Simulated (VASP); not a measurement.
# As3O (P6_3/mcm) in VASP: further runs, part 2 of 2

VASP 6.6.1. Earlier steps stand in the parts before.

### 3 Single point, PBE

This run uses another cell than the first one, of 15.80 Å³/atom.

Contents of INCAR:

```
SYSTEM = As3O
ALGO = Normal
EDIFF = 1E-6
ENCUT = 520
GGA = PE
ISIF = 2
ISMEAR = 0
LASPH = .True.
LCHARG = .True.
LELF = .True.
LREAL = .False.
LVHAR = .True.
LWAVE = .False.
NBANDS = 31
NELM = 100
PREC = Accurate
SIGMA = 0.1
```

Contents of KPOINTS:

```
k-points
0
Gamma
  12 12 8
  0 0 0
```

Contents of POSCAR:

```
As3O
1.0
    5.2812126016      0.0000000000      0.0000000000
   -2.6406063008      4.5736642758      0.0000000000
    0.0000000000      0.0000000000      5.2319755886
As O
6 2
Direct
    0.3727996825      0.0000000000      0.2500000000
    0.3727996825      0.3727996825      0.7500000000
    0.0000000000      0.3727996825      0.2500000000
    0.6272003175      0.0000000000      0.7500000000
    0.6272003175      0.6272003175      0.2500000000
    0.0000000000      0.6272003175      0.7500000000
    0.0000000000      0.0000000000      0.0000000000
    0.0000000000      0.0000000000      0.5000000000
```

Potentials or basis: VASP PAW PBE potentials, release 64 (As, O).

Started as:

```bash
cat potpaw_PBE.64/As/POTCAR potpaw_PBE.64/O/POTCAR > POTCAR
mpirun -np 1 vasp_std > vasp.out
```

OUTCAR:

```text
SYSTEM = As3O
   EDIFF = 1E-6
   ENCUT = 520
   GGA = PE
   ISIF = 2
   ISMEAR = 0
   LASPH = .True.
   LREAL = .False.
   NELM = 100
   PREC = Accurate

 ion  position               nearest neighbor table
   1  0.373  0.000  0.250-   7 2.36   8 2.36   5 2.89   3 2.89   5 2.89   3 2.89
   2  0.373  0.373  0.750-   7 2.36   8 2.36   6 2.89   6 2.89   4 2.89   4 2.89
   3  0.000  0.373  0.250-   7 2.36   8 2.36   5 2.89   5 2.89   1 2.89   1 2.89
   4  0.627  0.000  0.750-   7 2.36   8 2.36   2 2.89   6 2.89   2 2.89   6 2.89
   5  0.627  0.627  0.250-   7 2.36   8 2.36   3 2.89   3 2.89   1 2.89   1 2.89
   6  0.000  0.627  0.750-   7 2.36   8 2.36   2 2.89   2 2.89   4 2.89   4 2.89
   7  0.000  0.000  0.000-   1 2.36   4 2.36   3 2.36   2 2.36   5 2.36   6 2.36
   8  0.000  0.000  0.500-   1 2.36   4 2.36   3 2.36   2 2.36   5 2.36   6 2.36

  LATTYP: Found a hexagonal cell.
 ALAT       =     5.2812126016
 C/A-ratio  =     0.9906769493

  Lattice vectors:

 A1 = (   5.2812126016,   0.0000000000,   0.0000000000)
 A2 = (  -2.6406063008,   4.5736642758,   0.0000000000)
 A3 = (   0.0000000000,   0.0000000000,   5.2319755886)

Analysis of symmetry for initial positions (statically):
=====================================================================
 Subroutine PRICEL returns:
 Original cell was already a primitive cell.

 Routine SETGRP: Setting up the symmetry group for a
 hexagonal supercell.

 Subroutine GETGRP returns: Found 24 space group operations
 (whereof 12 operations were pure point group operations)
 out of a pool of 24 trial point group operations.

The static configuration has the point symmetry D_3d.
 The point group associated with its full space group is D_6h.

Analysis of symmetry for dynamics (positions and initial velocities):
=====================================================================
 Subroutine PRICEL returns:
 Original cell was already a primitive cell.

 Routine SETGRP: Setting up the symmetry group for a
 hexagonal supercell.

 Subroutine GETGRP returns: Found 24 space group operations
 (whereof 12 operations were pure point group operations)
 out of a pool of 24 trial point group operations.

The dynamic configuration has the point symmetry D_3d.
 The point group associated with its full space group is D_6h.

 Subroutine INISYM returns: Found 24 space group operations
 (whereof 12 operations are pure point group operations),
 and found     1 'primitive' translations

----------------------------------------------------------------------------------------

                                     Primitive cell

  volume of cell :     126.3757

  direct lattice vectors                    reciprocal lattice vectors
     5.281212602  0.000000000  0.000000000     0.189350453  0.109321535  0.000000000
    -2.640606301  4.573664276  0.000000000     0.000000000  0.218643070  0.000000000
     0.000000000  0.000000000  5.231975589     0.000000000  0.000000000  0.191132390

  length of vectors
     5.281212602  5.281212602  5.231975589     0.218643070  0.218643070  0.191132390

  position of ions in fractional coordinates (direct lattice)
     0.372799683  0.000000000  0.250000000
     0.372799683  0.372799683  0.750000000
     0.000000000  0.372799683  0.250000000
     0.627200317  0.000000000  0.750000000
     0.627200317  0.627200317  0.250000000
[... 42 lines left out ...]
            Coordinates               Weight
  0.000000  0.000000  0.000000      1.000000
  0.083333  0.000000  0.000000      6.000000
  0.166667  0.000000  0.000000      6.000000
  0.250000  0.000000  0.000000      6.000000
  0.333333  0.000000  0.000000      6.000000
  0.416667  0.000000  0.000000      6.000000
[... 16 lines left out ...]
  0.250000  0.000000  0.125000     12.000000
  0.333333  0.000000  0.125000     12.000000
 [... further k-points ...]
   k-points           NKPTS =     95   k-points in BZ     NKDIM =     95   number of bands    NBANDS=     31
   number of dos      NEDOS =    301   number of ions     NIONS =      8
   total plane-waves  NPLWV =  64000
   dimension x,y,z NGX =    40 NGY =   40 NGZ =   40
   dimension x,y,z NGXF=    80 NGYF=   80 NGZF=   80
   ions per type =               6   2
   NGX,Y,Z   is equivalent  to a cutoff of  12.59, 12.59, 12.71 a.u.
   NGXF,Y,Z  is equivalent  to a cutoff of  25.18, 25.18, 25.42 a.u.
 SYSTEM =  As3O
   PREC   = accura    normal or accurate (medium, high low for compatibility)
   ISTART =      0    job   : 0-new  1-cont  2-samecut
   ICHARG =      2    charge: 1-file 2-atom 10-const
   ISPIN  =      1    spin polarized calculation?
   LNONCOLLINEAR =      F non collinear calculations
   LSORBIT =      F    spin-orbit coupling
   LASPH  =      T    aspherical Exc in radial PAW
   ENCUT  =  520.0 eV  38.22 Ry    6.18 a.u.   9.82  9.82  9.73*2*pi/ulx,y,z
   NELM   =    100;   NELMIN=  2; NELMDL= -5     # of ELM steps
   EDIFF  = 0.1E-05   stopping-criterion for ELM
   LREAL  =      F    real-space projection
[... 7 lines left out ...]
   TEBEG  =    0.0;   TEEND  =   0.0 temperature during run
   PSTRESS=    0.0 pullay stress
   NELECT =      42.0000    total number of electrons
   NUPDOWN=      -1.0000    fix difference up-down
   EMIN   =  10.00;   EMAX   =-10.00  energy-range for DOS
   EFERMI =   0.00;   METHOD = LEGACY
   ISMEAR =     0;   SIGMA  =   0.10  broadening in eV -4-tet -1-fermi 0-gaus
   EFERMI_NEDOS =   21; number of points for ismear=-14 and -15
   IALGO  =     38    algorithm
   IMIX   =      4    mixing-type and parameters
     AMIX     =   0.40;   BMIX     =  1.00
     AMIX_MAG =   1.60;   BMIX_MAG =  1.00
  volume/ion in A,a.u.               =      15.80       106.60
  Fermi-wavevector in a.u.,A,eV,Ry     =   1.133975  2.142902 17.495714  1.285899
  Thomas-Fermi vector in A             =   2.270678
   LORBIT       =      0    0 simple, 1 ext, 2 COOP (PROOUT), +10 PAW based schemes
   GGA     = PE    functional components
   LHFCALC =     F    Hartree Fock is set to
   AEXX    =    0.0000 exact exchange contribution
   IVDW    =     0    specifies the selected vdW correction
   LEPSILON=     F    determine dielectric tensor
   LRPA    =     F    only Hartree local field effects (RPA)
 non-spin polarized calculation
 Gauss-broadening in eV      SIGMA  =   0.10
  energy-cutoff  :      520.00
  volume of cell :      126.38
 maximum number of plane-waves:      3424
 NGX is ok and might be reduce to    40

 number of electron      41.9999991 magnetization

 Free energy of the ion-electron system (eV)
  ---------------------------------------------------
  ext. energy  EPLUGINS =         0.00000000
  ---------------------------------------------------
  free energy    TOTEN  =       -36.13170141 eV

  energy without entropy =      -36.11865111  energy(sigma->0) =      -36.12517626

 E-fermi :   6.2065     XC(G=0): -10.9975

 val. band max:        6.1810522088   @ k =   0.1667   0.1667   0.1250
 cond. band min:       6.2117035178   @ k =   0.0833   0.0833   0.5000
 fundamental gap:      0.0306513091
 Fermi energy:         6.2065470985

 k-point     1 :       0.0000    0.0000    0.0000
  band No.  band energies     occupation
      1     -12.8226      2.00000
      2     -11.4214      2.00000
      3      -7.1444      2.00000
      4      -5.2472      2.00000
      5      -3.5483      2.00000
      6      -3.5483      2.00000
[... 805 lines left out ...]
     30      10.6636      0.00000
     31      11.0887      0.00000

 [... further k-points ...]

------------------------ aborting loop because EDIFF is reached ----------------------------------------

  FORCE on cell =-STRESS in cart. coord.  units (eV):
  Direction    XX          YY          ZZ          XY          YZ          ZX
  --------------------------------------------------------------------------------------
  -------------------------------------------------------------------------------------
  Total       -0.0211770     -0.0211770     -0.0173372      0.0000000     -0.0000000      0.0000000
  in kB       -0.2684791     -0.2684791     -0.2197991      0.0000000     -0.0000000      0.0000000
  external PRESSURE =      -0.2522524 kB  Pullay stress =       0.0000000 kB

 VOLUME and BASIS-vectors are now :
 -----------------------------------------------------------------------------
  energy-cutoff  :      520.00
  volume of cell :      126.38
      direct lattice vectors                 reciprocal lattice vectors
     5.281212602  0.000000000  0.000000000     0.189350453  0.109321535  0.000000000
    -2.640606301  4.573664276  0.000000000     0.000000000  0.218643070  0.000000000
     0.000000000  0.000000000  5.231975589     0.000000000  0.000000000  0.191132390

 POSITION                                       TOTAL-FORCE (eV/Angst)
 -----------------------------------------------------------------------------------
      1.96883      0.00000      1.30799        -0.007681     -0.000000      0.000000
      0.98442      1.70506      3.92398        -0.003840     -0.006652      0.000000
     -0.98442      1.70506      1.30799         0.003840     -0.006652     -0.000000
      3.31238      0.00000      3.92398         0.007681     -0.000000     -0.000000
      1.65619      2.86860      1.30799         0.003840      0.006652     -0.000000
     -1.65619      2.86860      3.92398        -0.003840      0.006652      0.000000
      0.00000      0.00000      0.00000         0.000000     -0.000000      0.000000
      0.00000      0.00000      2.61599         0.000000     -0.000000      0.000000
 -----------------------------------------------------------------------------------
    total drift:                                0.000000      0.000000      0.000000

  FREE ENERGIE OF THE ION-ELECTRON SYSTEM (eV)
  ---------------------------------------------------
  free  energy   TOTEN  =       -36.1317014087 eV

  energy  without entropy=      -36.1186511133  energy(sigma->0) =      -36.12517626
```

It took 10 min on 1 thread of Intel Xeon 8259CL, shared host; peak memory 0.4 GiB.

Results:

| Property | Result |
| --- | --- |
| Free energy | -36.1317 eV |
| Pressure | 0.0 GPa |
| Largest force | 0.008 eV/Å |
| Band gap on the k mesh | zero (bands 21 and 22 overlap by 1.92 eV) |

Forces in eV/Å, atoms in the order of the input:
```
As  -0.008  0.000  0.000
As  -0.004 -0.007  0.000
As   0.004 -0.007  0.000
As   0.008  0.000  0.000
As   0.004  0.007  0.000
As  -0.004  0.007  0.000
O    0.000  0.000  0.000
O    0.000  0.000  0.000
```

The gap in the log of VASP goes by the Fermi energy; the results here count the filled bands.